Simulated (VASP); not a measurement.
# BaZrO3 (Pm-3m) in VASP: a series of runs, part 2 of 2

VASP 6.6.1.

## 3. Single point, PBEsol

The input, INCAR:

```
ALGO = Normal ; EDIFF = 1E-6
ENCUT = 1340 ; GGA = PS
GGA_COMPAT = False ; ISIF = 2
ISMEAR = 0 ; LASPH = True
LCHARG = False ; LREAL = False
LWAVE = False ; NBANDS = 28
NELM = 120 ; PREC = Accurate
SIGMA = 0.02
```

The input, KPOINTS:

```
k-points
0
Gamma
  6 6 6
```

The input, POSCAR:

```
BaZrO3
1.0
    4.1806569797      0.0000000000      0.0000000000
    0.0000000000      4.1806569797      0.0000000000
    0.0000000000      0.0000000000      4.1806569797
Ba Zr O
1 1 3
Direct
    0.0000000000      0.0000000000      0.0000000000
    0.5000000000      0.5000000000      0.5000000000
    0.5000000000      0.0000000000      0.5000000000
    0.5000000000      0.5000000000      0.0000000000
    0.0000000000      0.5000000000      0.5000000000
```

Potentials or basis: VASP PAW PBE potentials, release 64 (Ba_sv, Zr_sv, O_h).

Launch:

```bash
cat potpaw_PBE.64/Ba_sv/POTCAR potpaw_PBE.64/Zr_sv/POTCAR potpaw_PBE.64/O_h/POTCAR > POTCAR
mpirun -np 1 vasp_std > vasp.out
```

OUTCAR:

```text
EDIFF = 1E-6
   ENCUT = 1340
   GGA = PS
   ISIF = 2
   ISMEAR = 0
   LASPH = True
   LREAL = False
   NELM = 120
   PREC = Accurate

 ion  position               nearest neighbor table
   1  0.000  0.000  0.000-   3 2.96   4 2.96   5 2.96   3 2.96   5 2.96   4 2.96   5 2.96   5 2.96
                             3 2.96   4 2.96   3 2.96   4 2.96   2 3.62   2 3.62   2 3.62   2 3.62
   2  0.500  0.500  0.500-   3 2.09   4 2.09   5 2.09   4 2.09   3 2.09   5 2.09   1 3.62   1 3.62
                             1 3.62   1 3.62   1 3.62   1 3.62   1 3.62   1 3.62
   3  0.500  0.000  0.500-   2 2.09   2 2.09   1 2.96   1 2.96   1 2.96   1 2.96
   4  0.500  0.500  0.000-   2 2.09   2 2.09   1 2.96   1 2.96   1 2.96   1 2.96
   5  0.000  0.500  0.500-   2 2.09   2 2.09   1 2.96   1 2.96   1 2.96   1 2.96

  LATTYP: Found a simple cubic cell.
 ALAT       =     4.1806569797

  Lattice vectors:

 A1 = (   4.1806569797,   0.0000000000,   0.0000000000)
 A2 = (   0.0000000000,   4.1806569797,   0.0000000000)
 A3 = (   0.0000000000,   0.0000000000,   4.1806569797)

Analysis of symmetry for initial positions (statically):
=====================================================================
 Subroutine PRICEL returns:
 Original cell was already a primitive cell.

 Routine SETGRP: Setting up the symmetry group for a
 simple cubic supercell.

 Subroutine GETGRP returns: Found 48 space group operations
 (whereof 48 operations were pure point group operations)
 out of a pool of 48 trial point group operations.

The static configuration has the point symmetry O_h .

Analysis of symmetry for dynamics (positions and initial velocities):
=====================================================================
 Subroutine PRICEL returns:
 Original cell was already a primitive cell.

 Routine SETGRP: Setting up the symmetry group for a
 simple cubic supercell.

[... 123 lines left out ...]
   IMIX   =      4    mixing-type and parameters
     AMIX     =   0.40;   BMIX     =  1.00
     AMIX_MAG =   1.60;   BMIX_MAG =  1.00
  volume/ion in A,a.u.               =      14.61        98.62
  Fermi-wavevector in a.u.,A,eV,Ry     =   1.339215  2.530749 24.402004  1.793497
  Thomas-Fermi vector in A             =   2.467624
   LORBIT       =      0    0 simple, 1 ext, 2 COOP (PROOUT), +10 PAW based schemes
   GGA     = PS    functional components
   LHFCALC =     F    Hartree Fock is set to
   AEXX    =    0.0000 exact exchange contribution
   IVDW    =     0    specifies the selected vdW correction
   LEPSILON=     F    determine dielectric tensor
   LRPA    =     F    only Hartree local field effects (RPA)
 non-spin polarized calculation
 Gauss-broadening in eV      SIGMA  =   0.02
  energy-cutoff  :     1340.00
  volume of cell :       73.07
 maximum number of plane-waves:      8217
 NGX is ok and might be reduce to    50
   NGX = 25   NGY = 25   NGZ = 25

 number of electron      40.0000000 magnetization

 Free energy of the ion-electron system (eV)
  ---------------------------------------------------
  ext. energy  EPLUGINS =         0.00000000
  ---------------------------------------------------
  free energy    TOTEN  =       -43.64171349 eV

  energy without entropy =      -43.64171349  energy(sigma->0) =      -43.64171349

 E-fermi :   4.2523     XC(G=0): -11.0644

 val. band max:        4.0011352756   @ k =   0.5000   0.5000   0.5000
 cond. band min:       7.1284704459   @ k =   0.0000   0.0000   0.0000
 fundamental gap:      3.1273351703
 Fermi energy:         4.2523106512

 k-point     1 :       0.0000    0.0000    0.0000
  band No.  band energies     occupation
      1     -42.8228      2.00000
      2     -21.2136      2.00000
      3     -21.0441      2.00000
      4     -21.0441      2.00000
      5     -21.0441      2.00000
      6     -12.2967      2.00000
[... 609 lines left out ...]
     27      13.2200      0.00000
     28      13.2200      0.00000

------------------------ aborting loop because EDIFF is reached ----------------------------------------

  FORCE on cell =-STRESS in cart. coord.  units (eV):
  Direction    XX          YY          ZZ          XY          YZ          ZX
  --------------------------------------------------------------------------------------
  -------------------------------------------------------------------------------------
  Total        0.4776171      0.4776171      0.4776171      0.0000000     -0.0000000     -0.0000000
  in kB       10.4726572     10.4726572     10.4726572      0.0000000     -0.0000000     -0.0000000
  external PRESSURE =      10.4726572 kB  Pullay stress =       0.0000000 kB

 VOLUME and BASIS-vectors are now :
 -----------------------------------------------------------------------------
  energy-cutoff  :     1340.00
  volume of cell :       73.07
      direct lattice vectors                 reciprocal lattice vectors
     4.180656980  0.000000000  0.000000000     0.239196855  0.000000000  0.000000000
     0.000000000  4.180656980  0.000000000     0.000000000  0.239196855  0.000000000
     0.000000000  0.000000000  4.180656980     0.000000000  0.000000000  0.239196855

 POSITION                                       TOTAL-FORCE (eV/Angst)
 -----------------------------------------------------------------------------------
      0.00000      0.00000      0.00000         0.000000      0.000000      0.000000
      2.09033      2.09033      2.09033         0.000000      0.000000      0.000000
      2.09033      0.00000      2.09033         0.000000      0.000000      0.000000
      2.09033      2.09033      0.00000         0.000000      0.000000      0.000000
      0.00000      2.09033      2.09033         0.000000      0.000000      0.000000
 -----------------------------------------------------------------------------------
    total drift:                                0.000000     -0.000000      0.000000

  FREE ENERGIE OF THE ION-ELECTRON SYSTEM (eV)
  ---------------------------------------------------
  free  energy   TOTEN  =       -43.6417134887 eV

  energy  without entropy=      -43.6417134887  energy(sigma->0) =      -43.64171349
```

OSZICAR:

```text
N       E                     dE             d eps       ncg     rms          rms(c)
DAV:   1     0.529949936253E+03    0.52995E+03   -0.36779E+04  1120   0.294E+03
DAV:   2     0.121813958805E+02   -0.51777E+03   -0.49803E+03  1364   0.501E+02
DAV:   3    -0.482029815195E+02   -0.60384E+02   -0.59719E+02  1648   0.149E+02
DAV:   4    -0.504180831615E+02   -0.22151E+01   -0.22110E+01  1732   0.264E+01
DAV:   5    -0.504596120027E+02   -0.41529E-01   -0.41514E-01  1532   0.295E+00    0.298E+01
DAV:   6    -0.437817974112E+02    0.66778E+01   -0.33122E+01  1468   0.359E+01    0.135E+01
DAV:   7    -0.436860580384E+02    0.95739E-01   -0.27867E+00  1512   0.939E+00    0.828E+00
DAV:   8    -0.436455419438E+02    0.40516E-01   -0.36575E-01  1348   0.496E+00    0.818E-01
DAV:   9    -0.436412008624E+02    0.43411E-02   -0.63209E-02  1672   0.140E+00    0.574E-01
DAV:  10    -0.436419797242E+02   -0.77886E-03   -0.12519E-02  1644   0.937E-01    0.289E-01
DAV:  11    -0.436416923297E+02    0.28739E-03   -0.18507E-03  1492   0.361E-01    0.319E-02
DAV:  12    -0.436417154364E+02   -0.23107E-04   -0.12713E-04  1428   0.808E-02    0.271E-02
DAV:  13    -0.436417132774E+02    0.21590E-05   -0.12671E-05  1712   0.255E-02    0.417E-03
DAV:  14    -0.436417134887E+02   -0.21128E-06   -0.25538E-06  1272   0.139E-02
   1 F= -.43641713E+02 E0= -.43641713E+02  d E =-.497778E-72
```

stdout:

```text
POSCAR found type information on POSCAR BaZrO
 POSCAR found :  3 types and       5 ions
 scaLAPACK will be used
 -----------------------------------------------------------------------------
|                                                                             |
|                                                                             |
|     You enforced a specific xc type in the INCAR file but a different       |
|     I HOPE YOU KNOW WHAT YOU ARE DOING!                                     |
|                                                                             |
 -----------------------------------------------------------------------------

 LDA part: xc-table for (Slater+PW92), standard interpolation
 POSCAR, INCAR and KPOINTS ok, starting setup
 FFT: planning ... GRIDC
 FFT: planning ... GRID_SOFT
 FFT: planning ... GRID
 WAVECAR not read
 entering main loop
```

It took 1.8 min on 1 thread of Intel Xeon Platinum 8488C (Sapphire Rapids), shared host; peak memory 0.45 GiB.

Results:

| Property | Result |
| --- | --- |
| Free energy | -43.6417 eV |
| Pressure | 1.0 GPa |
| Band gap on the k mesh | 3.13 eV (least direct gap 3.34 eV) |

Caveat: the PAW data sets were made with another functional, which shifts forces and pressure a little; spin-orbit coupling is left out, which moves the levels of the heavy elements.

## 4. Single point, PBEsol

This run uses another cell than the first one, of 14.80 Å³/atom.

The input, INCAR:

```
  PREC = Accurate
  ENCUT = 1340
  EDIFF = 1E-6
  ISMEAR = 0
  SIGMA = 0.02
  LREAL = F
  LASPH = T
  NELM = 120
  ALGO = Normal
  ISIF = 2
  LWAVE = F
  LCHARG = F
  GGA = PS
  NBANDS = 28
  GGA_COMPAT = F
```

The input, KPOINTS:

```
regular mesh
0
Gamma
  6 6 6
```

POSCAR: that of step 3 with these lines changed.

```diff
@@ -2,5 +2,5 @@
 1.0
-    4.1806569797      0.0000000000      0.0000000000
-    0.0000000000      4.1806569797      0.0000000000
-    0.0000000000      0.0000000000      4.1806569797
+    4.1986080607      0.0000000000      0.0000000000
+    0.0000000000      4.1986080607      0.0000000000
+    0.0000000000      0.0000000000      4.1986080607
 Ba Zr O
```

Launch:

```bash
cat potpaw_PBE.64/Ba_sv/POTCAR potpaw_PBE.64/Zr_sv/POTCAR potpaw_PBE.64/O_h/POTCAR > POTCAR
mpirun -np 1 vasp_std > vasp.out
```

It took 73 s on 1 thread of Intel Xeon 6975P-C (Granite Rapids), shared host; peak memory 0.46 GiB.

Results (log left out):

| Property | Result |
| --- | --- |
| Free energy | -43.6429 eV |
| Pressure | -1.0 GPa |
| Band gap on the k mesh | 3.10 eV (least direct gap 3.33 eV) |

Levels at points of the mesh, in eV from the valence-band top:
| k point | band 17 | band 18 | band 19 | band 20 | band 21 | band 22 | band 23 | band 24 |
| --- | --- | --- | --- | --- | --- | --- | --- | --- |
| (0.00, 0.00, 0.00) | -0.99 | -0.22 | -0.22 | -0.22 | 3.10 | 3.10 | 3.10 | 4.54 |
| (0.50, 0.00, 0.00) | -1.75 | -1.71 | -0.46 | -0.46 | 3.55 | 5.66 | 5.66 | 6.35 |
| (0.50, 0.50, 0.00) | -0.94 | -0.94 | -0.80 | -0.08 | 5.62 | 5.62 | 6.40 | 6.42 |
| (0.50, 0.50, 0.50) | -2.56 | 0.00 | 0.00 | 0.00 | 5.89 | 5.89 | 5.89 | 6.95 |

Caveat: the PAW data sets were made with another functional, which shifts forces and pressure a little; spin-orbit coupling is left out, which moves the levels of the heavy elements. A k mesh can miss the band edges.
